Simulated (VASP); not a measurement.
# La3YO2 (P4/mmm) in VASP: notebook

Runs on La3YO2. Level: PBE. Tasks: single point.

All numbers are computed with VASP 6.6.1; they aren't measurements. Logs are shortened: lines on timing, memory, paths and dates and some standing lists are left out, and cuts for length are marked.

### Step 1. The cell of the first run

It takes space group P4/mmm (No. 123, tetragonal). The conventional cell has a = 7.190 Å, b = 7.190 Å, c = 4.350 Å, α = 90.00°, β = 90.00°, γ = 90.00°. La (site symmetry mmm) has 2 O at 2.17 Å within 2.9 Å. Within 4.7 Å of La (site symmetry 4/mmm) lie 6 La at 3.60 to 4.35 Å and 8 O at 4.20 Å. Y (site symmetry 4/mmm) has 4 La at 3.60 Å and 8 O at 4.20 Å and 2 Y at 4.35 Å within 4.7 Å. O (site symmetry mmm) has 2 La at 2.17 Å within 2.9 Å.

The cell was generated, and may not be a known phase.

### Step 2. Single point, PBE

The input, INCAR:

```
SYSTEM = La3YO2
ALGO     = Normal         ! electronic algorithm
EDIFF    = 1E-6           ! SCF threshold, eV
ENCUT    = 600            ! plane-wave cutoff, eV
GGA      = PE             ! functional
GGA_COMPAT= .False.      
ISIF     = 2              ! what is computed and relaxed
ISMEAR   = 0              ! smearing method
LASPH    = .True.         ! aspherical terms in the spheres
LCHARG   = .True.         ! write CHGCAR
LELF     = .True.         ! ELF
LMAXMIX  = 6              ! l up to which the mixer works
LREAL    = .False.        ! projectors in reciprocal space
LVHAR    = .True.       
LWAVE    = .False.        ! write WAVECAR
NBANDS   = 37             ! bands
NELM     = 200            ! most SCF steps
PREC     = Accurate       ! precision mode
SIGMA    = 0.2            ! smearing width, eV
```

The input, KPOINTS:

```
k-points
0
Gamma
  3 3 4
  0 0 0
```

The input, POSCAR:

```
La3YO2
1.0
    7.1902027256      0.0000000000      0.0000000000
    0.0000000000      7.1902027256      0.0000000000
    0.0000000000      0.0000000000      4.3498424276
La Y O
3 1 2
Direct
    0.5000000000      0.0000000000      0.5000000000
    0.0000000000      0.5000000000      0.5000000000
    0.0000000000      0.0000000000      0.5000000000
    0.5000000000      0.5000000000      0.5000000000
    0.5000000000      0.0000000000      0.0000000000
    0.0000000000      0.5000000000      0.0000000000
```

Potentials or basis: VASP PAW PBE potentials, release 64 (La, Y_sv, O).

Command:

```sh
cat potpaw_PBE.64/La/POTCAR potpaw_PBE.64/Y_sv/POTCAR potpaw_PBE.64/O/POTCAR > POTCAR
mpirun -np 1 vasp_std > vasp.out
```

OUTCAR:

```text
SYSTEM = La3YO2
   EDIFF = 1E-6
   ENCUT = 600
   GGA = PE
   ISIF = 2
   ISMEAR = 0
   LASPH = .True.
   LREAL = .False.
   NELM = 200
   PREC = Accurate

 ion  position               nearest neighbor table
   1  0.500  0.000  0.500-   5 2.17   5 2.17   3 3.60   4 3.60   4 3.60   3 3.60
   2  0.000  0.500  0.500-   6 2.17   6 2.17   3 3.60   4 3.60   3 3.60   4 3.60
   3  0.000  0.000  0.500-   1 3.60   2 3.60   2 3.60   1 3.60
   4  0.500  0.500  0.500-   1 3.60   2 3.60   1 3.60   2 3.60
   5  0.500  0.000  0.000-   1 2.17   1 2.17
   6  0.000  0.500  0.000-   2 2.17   2 2.17

  LATTYP: Found a simple tetragonal cell.
 ALAT       =     7.1902027256
 C/A-ratio  =     0.6049679812

  Lattice vectors:

 A1 = (   7.1902027256,   0.0000000000,   0.0000000000)
 A2 = (   0.0000000000,   7.1902027256,   0.0000000000)
 A3 = (   0.0000000000,   0.0000000000,   4.3498424276)

Analysis of symmetry for initial positions (statically):
=====================================================================
 Subroutine PRICEL returns:
 Original cell was already a primitive cell.

 Routine SETGRP: Setting up the symmetry group for a
 simple tetragonal supercell.

 Subroutine GETGRP returns: Found 16 space group operations
 (whereof 16 operations were pure point group operations)
 out of a pool of 16 trial point group operations.

The static configuration has the point symmetry D_4h.

Analysis of symmetry for dynamics (positions and initial velocities):
=====================================================================
 Subroutine PRICEL returns:
 Original cell was already a primitive cell.

 Routine SETGRP: Setting up the symmetry group for a
 simple tetragonal supercell.

 Subroutine GETGRP returns: Found 16 space group operations
 (whereof 16 operations were pure point group operations)
 out of a pool of 16 trial point group operations.

The dynamic configuration has the point symmetry D_4h.

 Subroutine INISYM returns: Found 16 space group operations
 (whereof 16 operations are pure point group operations),
 and found     1 'primitive' translations

----------------------------------------------------------------------------------------

                                     Primitive cell

  volume of cell :     224.8826

  direct lattice vectors                    reciprocal lattice vectors
     7.190202726  0.000000000  0.000000000     0.139078137  0.000000000  0.000000000
     0.000000000  7.190202726  0.000000000     0.000000000  0.139078137  0.000000000
     0.000000000  0.000000000  4.349842428     0.000000000  0.000000000  0.229893385

  length of vectors
     7.190202726  7.190202726  4.349842428     0.139078137  0.139078137  0.229893385

  position of ions in fractional coordinates (direct lattice)
     0.500000000  0.000000000  0.500000000
     0.000000000  0.500000000  0.500000000
     0.000000000  0.000000000  0.500000000
     0.500000000  0.500000000  0.500000000
     0.500000000  0.000000000  0.000000000
     0.000000000  0.500000000  0.000000000

  ion indices of the primitive-cell ions
   primitive index   ion index
                 1           1
                 2           2
                 3           3
                 4           4
                 5           5
                 6           6

----------------------------------------------------------------------------------------

 KPOINTS: k-points

Automatic generation of k-mesh.
 Grid dimensions read from file:
 generate k-points for:    3    3    4

 Generating k-lattice:

  Cartesian coordinates                     Fractional coordinates (reciprocal lattice)
     0.046359379  0.000000000  0.000000000     0.333333333  0.000000000  0.000000000
     0.000000000  0.046359379  0.000000000     0.000000000  0.333333333  0.000000000
     0.000000000  0.000000000  0.057473346     0.000000000  0.000000000  0.250000000

  Length of vectors
     0.046359379  0.046359379  0.057473346

  Shift w.r.t. Gamma in fractional coordinates (k-lattice)
     0.000000000  0.000000000  0.000000000

 Subroutine IBZKPT returns following result:
 ===========================================

 Found      9 irreducible k-points:

 Following reciprocal coordinates:
            Coordinates               Weight
  0.000000  0.000000  0.000000      1.000000
  0.333333  0.000000  0.000000      4.000000
  0.333333  0.333333  0.000000      4.000000
  0.000000  0.000000  0.250000      2.000000
  0.333333  0.000000  0.250000      8.000000
  0.333333  0.333333  0.250000      8.000000
  0.000000  0.000000  0.500000      1.000000
  0.333333  0.000000  0.500000      4.000000
  0.333333  0.333333  0.500000      4.000000
   k-points           NKPTS =      9   k-points in BZ     NKDIM =      9   number of bands    NBANDS=     37
   number of dos      NEDOS =    301   number of ions     NIONS =      6
   total plane-waves  NPLWV = 129600
   dimension x,y,z NGX =    60 NGY =   60 NGZ =   36
   dimension x,y,z NGXF=   120 NGYF=  120 NGZF=   72
   ions per type =               3   1   2
   NGX,Y,Z   is equivalent  to a cutoff of  13.87, 13.87, 13.76 a.u.
   NGXF,Y,Z  is equivalent  to a cutoff of  27.75, 27.75, 27.52 a.u.
 SYSTEM =  La3YO2
   PREC   = accura    normal or accurate (medium, high low for compatibility)
   ISTART =      0    job   : 0-new  1-cont  2-samecut
   ICHARG =      2    charge: 1-file 2-atom 10-const
   ISPIN  =      1    spin polarized calculation?
   LNONCOLLINEAR =      F non collinear calculations
   LSORBIT =      F    spin-orbit coupling
   LASPH  =      T    aspherical Exc in radial PAW
   ENCUT  =  600.0 eV  44.10 Ry    6.64 a.u.  14.36 14.36  8.69*2*pi/ulx,y,z
   NELM   =    200;   NELMIN=  2; NELMDL= -5     # of ELM steps
   EDIFF  = 0.1E-05   stopping-criterion for ELM
   LREAL  =      F    real-space projection
   EDIFFG = 0.1E-04   stopping-criterion for IOM
   NSW    =      0    number of steps for IOM
   IBRION =     -1    ionic relax: 0-MD 1-quasi-New 2-CG
   NFREE  =      0    steps in history (QN), initial steepest desc. (CG)
   ISIF   =      2    stress and relaxation
   ISYM   =      2    0-nonsym 1-usesym 2-fastsym
   POTIM  = 0.5000    time-step for ionic-motion
   TEBEG  =    0.0;   TEEND  =   0.0 temperature during run
   PSTRESS=    0.0 pullay stress
   NELECT =      56.0000    total number of electrons
   NUPDOWN=      -1.0000    fix difference up-down
   EMIN   =  10.00;   EMAX   =-10.00  energy-range for DOS
   EFERMI =   0.00;   METHOD = LEGACY
   ISMEAR =     0;   SIGMA  =   0.20  broadening in eV -4-tet -1-fermi 0-gaus
   EFERMI_NEDOS =   21; number of points for ismear=-14 and -15
   IALGO  =     38    algorithm
   IMIX   =      4    mixing-type and parameters
     AMIX     =   0.40;   BMIX     =  1.00
     AMIX_MAG =   1.60;   BMIX_MAG =  1.00
  volume/ion in A,a.u.               =      37.48       252.93
  Fermi-wavevector in a.u.,A,eV,Ry     =   1.029957  1.946336 14.433203  1.060811
  Thomas-Fermi vector in A             =   2.164030
   LORBIT       =      0    0 simple, 1 ext, 2 COOP (PROOUT), +10 PAW based schemes
   GGA     = PE    functional components
   LHFCALC =     F    Hartree Fock is set to
   AEXX    =    0.0000 exact exchange contribution
   IVDW    =     0    specifies the selected vdW correction
   LEPSILON=     F    determine dielectric tensor
   LRPA    =     F    only Hartree local field effects (RPA)
 non-spin polarized calculation
 Gauss-broadening in eV      SIGMA  =   0.20
  energy-cutoff  :      600.00
  volume of cell :      224.88
 maximum number of plane-waves:      7562
 NGX is ok and might be reduce to    60

 number of electron      55.9999996 magnetization

 Free energy of the ion-electron system (eV)
  ---------------------------------------------------
  ext. energy  EPLUGINS =         0.00000000
  ---------------------------------------------------
  free energy    TOTEN  =       -34.99520621 eV

  energy without entropy =      -34.83510860  energy(sigma->0) =      -34.91515740

 E-fermi :   3.7320     XC(G=0):  -8.0375

 val. band max:        3.6596923972   @ k =   0.0000   0.0000   0.2500
 cond. band min:       3.7423648913   @ k =   0.3333   0.3333   0.5000
 fundamental gap:      0.0826724941
 Fermi energy:         3.7319616805

 k-point     1 :       0.0000    0.0000    0.0000
  band No.  band energies     occupation
      1     -40.5618      2.00000
      2     -30.2794      2.00000
      3     -28.0181      2.00000
      4     -28.0179      2.00000
      5     -20.5944      2.00000
      6     -20.4269      2.00000
[... 29 lines left out ...]
     36       4.4898      0.00000
     37       4.5104      0.00000

 k-point     2 :       0.3333    0.0000    0.0000
  band No.  band energies     occupation
      1     -40.5618      2.00000
      2     -30.2789      2.00000
      3     -28.0194      2.00000
      4     -28.0184      2.00000
      5     -20.5943      2.00000
      6     -20.4269      2.00000
[... 29 lines left out ...]
     36       4.4802      0.00000
     37       4.5080      0.00000

 k-point     3 :       0.3333    0.3333    0.0000
  band No.  band energies     occupation
      1     -40.5618      2.00000
      2     -30.2783      2.00000
      3     -28.0198      2.00000
      4     -28.0197      2.00000
      5     -20.5943      2.00000
      6     -20.4233      2.00000
[... 29 lines left out ...]
     36       4.4590      0.00000
     37       4.5126      0.00000

 k-point     4 :       0.0000    0.0000    0.2500
  band No.  band energies     occupation
      1     -40.5611      2.00000
      2     -30.2747      2.00000
      3     -27.9920      2.00000
      4     -27.9917      2.00000
      5     -20.6114      2.00000
      6     -20.4254      2.00000
[... 29 lines left out ...]
     36       4.4885      0.00000
     37       4.5302      0.00000

 k-point     5 :       0.3333    0.0000    0.2500
  band No.  band energies     occupation
      1     -40.5611      2.00000
      2     -30.2741      2.00000
      3     -27.9932      2.00000
      4     -27.9922      2.00000
      5     -20.6114      2.00000
      6     -20.4254      2.00000
[... 29 lines left out ...]
     36       4.4608      0.00000
     37       4.5015      0.00000

 k-point     6 :       0.3333    0.3333    0.2500
  band No.  band energies     occupation
      1     -40.5611      2.00000
      2     -30.2736      2.00000
      3     -27.9936      2.00000
      4     -27.9935      2.00000
      5     -20.6113      2.00000
      6     -20.4218      2.00000
[... 29 lines left out ...]
     36       4.4976      0.00000
     37       4.5019      0.00000

 k-point     7 :       0.0000    0.0000    0.5000
  band No.  band energies     occupation
      1     -40.5605      2.00000
      2     -30.2699      2.00000
      3     -27.9654      2.00000
      4     -27.9652      2.00000
      5     -20.6283      2.00000
      6     -20.4239      2.00000
[... 29 lines left out ...]
     36       4.4885      0.00000
     37       4.5238      0.00000

 k-point     8 :       0.3333    0.0000    0.5000
  band No.  band energies     occupation
      1     -40.5605      2.00000
      2     -30.2694      2.00000
      3     -27.9666      2.00000
      4     -27.9657      2.00000
      5     -20.6283      2.00000
      6     -20.4239      2.00000
[... 29 lines left out ...]
     36       4.4387      0.00000
     37       4.5014      0.00000

 k-point     9 :       0.3333    0.3333    0.5000
  band No.  band energies     occupation
      1     -40.5605      2.00000
      2     -30.2688      2.00000
      3     -27.9670      2.00000
      4     -27.9670      2.00000
      5     -20.6283      2.00000
      6     -20.4203      2.00000
[... 29 lines left out ...]
     36       4.5002      0.00000
     37       4.5358      0.00000

------------------------ aborting loop because EDIFF is reached ----------------------------------------

  FORCE on cell =-STRESS in cart. coord.  units (eV):
  Direction    XX          YY          ZZ          XY          YZ          ZX
  --------------------------------------------------------------------------------------
  -------------------------------------------------------------------------------------
  Total        0.6343295      0.6343295     -0.5003582      0.0000000     -0.0000000      0.0000000
  in kB        4.5192847      4.5192847     -3.5648055      0.0000000     -0.0000000      0.0000000
  external PRESSURE =       1.8245879 kB  Pullay stress =       0.0000000 kB

 VOLUME and BASIS-vectors are now :
 -----------------------------------------------------------------------------
  energy-cutoff  :      600.00
  volume of cell :      224.88
      direct lattice vectors                 reciprocal lattice vectors
     7.190202726  0.000000000  0.000000000     0.139078137  0.000000000  0.000000000
     0.000000000  7.190202726  0.000000000     0.000000000  0.139078137  0.000000000
     0.000000000  0.000000000  4.349842428     0.000000000  0.000000000  0.229893385

 POSITION                                       TOTAL-FORCE (eV/Angst)
 -----------------------------------------------------------------------------------
      3.59510      0.00000      2.17492         0.000000      0.000000      0.000000
      0.00000      3.59510      2.17492         0.000000      0.000000      0.000000
      0.00000      0.00000      2.17492         0.000000      0.000000      0.000000
      3.59510      3.59510      2.17492         0.000000      0.000000      0.000000
      3.59510      0.00000      0.00000         0.000000      0.000000      0.000000
      0.00000      3.59510      0.00000         0.000000      0.000000      0.000000
 -----------------------------------------------------------------------------------
    total drift:                                0.000000     -0.000000     -0.000000

  FREE ENERGIE OF THE ION-ELECTRON SYSTEM (eV)
  ---------------------------------------------------
  free  energy   TOTEN  =       -34.9952062137 eV

  energy  without entropy=      -34.8351085959  energy(sigma->0) =      -34.91515740
```

Wall time 4.4 min (1 thread of Intel Xeon 8481C, shared host); peak memory 0.38 GiB.

Results:

```yaml
Free_energy: -34.9952 eV
Pressure: 0.2 GPa
Band_gap_on_the_k_mesh: zero (bands 28 and 29 overlap by 0.57 eV)
```

Stress tensor (GPa, compression positive):
```
 0.45  0.00  0.00
 0.00  0.45  0.00
 0.00  0.00 -0.36
```

Levels at points of the mesh, in eV from the Fermi level:
```tsv
k point	band 24	band 25	band 26	band 27	band 28	band 29	band 30	band 31	band 32	band 33
(0.00, 0.00, 0.00)	-1.30	-1.02	-0.93	-0.92	-0.50	-0.39	-0.21	0.05	0.66	0.74
(0.00, 0.00, 0.50)	-3.33	-1.69	-0.94	-0.30	-0.18	0.07	0.45	0.55	0.55	0.63
```

Caveat: the k points lie up to 0.36 Å⁻¹ apart, too coarse for converged energies and pressures of a metal; spin-orbit coupling is left out, which moves the levels of the heavy elements.

### Step 3. Single point, PBE

The input, INCAR:

```
SYSTEM = La3YO2
ALGO = Normal
EDIFF = 1E-6
ENCUT = 600
GGA = PE
GGA_COMPAT = .False.
ISIF = 2
ISMEAR = 0
LASPH = .True.
LCHARG = .False.
LMAXMIX = 6
LREAL = .False.
LWAVE = .False.
NBANDS = 68
NELM = 200
PREC = Accurate
SIGMA = 0.2
```

The input, KPOINTS:

```
k-points
0
Gamma
  4 4 2
  0 0 0
```

The input, POSCAR:

```
La3YO2
1.0
    0.0000000000      4.9449042460      0.0000000000
    0.0000000000      0.0000000000      5.4851893173
    9.8898084921      0.0000000000      0.0000000000
La Y O
6 2 4
Direct
    0.0000000000      0.0000000000      0.2500000000
    0.0000000000      0.0000000000      0.7500000000
    0.5000000000      0.0000000000      0.5000000000
    0.5000000000      0.0000000000      0.0000000000
    0.5000000000      0.5000000000      0.2500000000
    0.5000000000      0.5000000000      0.7500000000
    0.0000000000      0.5000000000      0.0000000000
    0.0000000000      0.5000000000      0.5000000000
    0.0000000000      0.5000000000      0.2500000000
    0.0000000000      0.5000000000      0.7500000000
    0.5000000000      0.5000000000      0.5000000000
    0.5000000000      0.5000000000      0.0000000000
```

Potentials or basis: VASP PAW PBE potentials, release 64 (La, Y_sv, O).

Command:

```sh
cat potpaw_PBE.64/La/POTCAR potpaw_PBE.64/Y_sv/POTCAR potpaw_PBE.64/O/POTCAR > POTCAR
mpirun -np 1 vasp_std > vasp.out
```

Wall time 21 min (1 thread of Oxide Virtual Turin-like, shared host); peak memory 0.59 GiB.

The run converged. Its results:

- Free energy: -84.1969 eV
- Pressure: -0.1 GPa
- Band gap on the k mesh: zero (bands 56 and 57 overlap by 0.93 eV)

Stress tensor (GPa, compression positive):
```
 0.16  0.00  0.00
 0.00  0.16  0.00
 0.00  0.00 -0.68
```

Levels at points of the mesh, in eV from the Fermi level:
```csv
k point,band 52,band 53,band 54,band 55,band 56,band 57,band 58,band 59,band 60,band 61
"(0.00, 0.00, 0.00)",-1.58,-1.40,-1.11,-0.99,-0.48,-0.46,0.26,0.69,0.85,0.97
"(0.50, 0.00, 0.00)",-0.48,-0.46,-0.19,-0.19,0.18,0.26,0.28,0.52,0.69,0.97
"(0.00, 0.50, 0.00)",-0.52,-0.30,-0.05,0.04,0.29,0.32,0.32,0.41,0.56,0.74
"(0.50, 0.50, 0.00)",-0.62,-0.30,-0.05,0.04,0.29,0.56,0.75,0.85,1.02,1.07
"(0.00, 0.00, 0.50)",-1.75,-1.29,-1.29,-0.92,-0.92,-0.64,-0.64,0.70,0.70,1.39
"(0.50, 0.00, 0.50)",-0.61,-0.61,-0.61,-0.10,-0.10,0.63,0.63,0.68,0.68,0.76
"(0.00, 0.50, 0.50)",-0.81,-0.05,-0.05,-0.02,-0.02,0.05,0.05,0.25,0.25,0.48
"(0.50, 0.50, 0.50)",-0.62,-0.33,-0.33,-0.30,-0.30,0.88,0.88,0.91,0.91,1.44
```

Caveat: spin-orbit coupling is left out, which moves the levels of the heavy elements.

The gap in the log of VASP goes by the Fermi energy; the results here count the filled bands.